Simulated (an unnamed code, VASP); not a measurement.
## One calculation of WSe2, two programs

```
W Se
1.0
     3.32047    0.00000    0.00000
    -1.66024    2.87562    0.00000
     0.00000    0.00000   38.63294
W Se
4 8
Direct
  0.66667 0.33333 0.90169
  0.66667 0.33333 0.29523
  0.33333 0.66667 0.70477
  0.33333 0.66667 0.09831
  0.33333 0.66667 0.94851
  0.33333 0.66667 0.33867
  0.66667 0.33333 0.74821
  0.66667 0.33333 0.14176
  0.33333 0.66667 0.85487
  0.33333 0.66667 0.25179
  0.66667 0.33333 0.66133
  0.66667 0.33333 0.05487
```

Change from the starting cell: mode 4 frozen in at +0.000 Å and mode 29 at +0.130 Å (largest displacements).

Alike in both runs: task single point; functional PBE; k mesh 9 × 9 × 1; occupations gaussian, width 0.05 eV; no spin polarisation.

|  | VASP | unnamed code |
| --- | --- | --- |
| version | VASP 6.6.1 | unnamed code |
| potentials or method | VASP PAW PBE potentials, release 64 (W_sv, Se) | scalar-relativistic, plane waves, PAW |
| plane-wave cutoff (eV) | 500 | 420 |
| valence electrons in the cell | 104 | 184 |

|  | VASP | unnamed code | unnamed code less VASP |
| --- | --- | --- | --- |
| gap on the k mesh at the Fermi level (eV) | 1.27 | 1.27 | 0.000 |
| least direct gap on the mesh (eV) | 1.39 | 1.39 | +0.006 |
| rms of the force components (eV/Å) | 0.430 | 0.437 | +0.0067 |

Atom by atom the forces differ by 0.020 eV/Å (rms over components). VASP's potentials hold 104 valence electrons a cell and the unnamed code's 184, so a difference there can come from the potentials and not from the codes.

Spin-orbit coupling is off throughout.

Run times:

|  | VASP | unnamed code |
| --- | --- | --- |
| wall time | not given | 8.8 s |
| run on | 1 core | 4 threads |
| processor | virtual AMD Turin | Intel Xeon Platinum 8488C (Sapphire Rapids) |
| launch command | `mpirun -np 1 vasp_std > vasp.out` | `dft run input.yaml --threads 4 --pin off --max-ram 8192MiB --backend cpu --events-out ev --progress --plain --runs-dir out` |

Each run was timed once on a shared host, so it is rough. A time includes anything else that the run computed. The unnamed code was a development build.
